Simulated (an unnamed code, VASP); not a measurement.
# One calculation of AlNi, two programs

```
Al Ni
1.0
     2.86217    0.00000    0.00000
     0.00000    2.86217    0.00000
     0.00000    0.00000    2.86217
Al Ni
1 1
Cartesian
  0.0000 0.0000 0.0000
  0.9811 1.4311 1.2061
```

Alike in both runs: task single point; functional PBEsol; k mesh 20 × 20 × 20; occupations gaussian, width 0.15 eV; no spin polarisation.

|  | VASP | unnamed code |
| --- | --- | --- |
| version | VASP 6.6.1 | unnamed code |
| potentials or method | VASP PAW PBE potentials, release 64 (Al, Ni) | scalar-relativistic, plane waves, PAW |
| plane-wave cutoff (eV) | 600 | 420 |
| valence electrons in the cell | 13 | 21 |

|  | VASP | unnamed code | unnamed code less VASP |
| --- | --- | --- | --- |
| gap on the k mesh at the Fermi level (eV) | none | none | - |
| pressure (GPa) | 18.4 | 17.9 | -0.54 |
| traceless stress, the component that is largest in VASP (GPa) | 13.98 | 13.87 | -0.106 |
| rms of the force components (eV/Å) | 2.292 | 2.278 | -0.0138 |

VASP's potentials were made for PBE, not for PBEsol. Atom by atom the forces differ by 0.014 eV/Å (rms over components). A gap of «none» marks a metal or a gap that the smearing closes. The functional is the same, so the differences come from potentials, cutoffs and numerics. VASP's potentials hold 13 valence electrons a cell and the unnamed code's 21, so a difference there can come from the potentials and not from the codes.

Cost of the runs:

- unnamed code: 35 s of wall time on 2 threads of an Arm Neoverse V2, started by `dft run input.yaml --threads 2 --pin off --max-ram 5120MiB --backend cpu --events-out ev --progress --plain --runs-dir out`.

Each time is that of a single run on a shared host, so it is rough. A run may also have computed things that aren't shown. The unnamed code was a development build. These times show the scale of the cost.
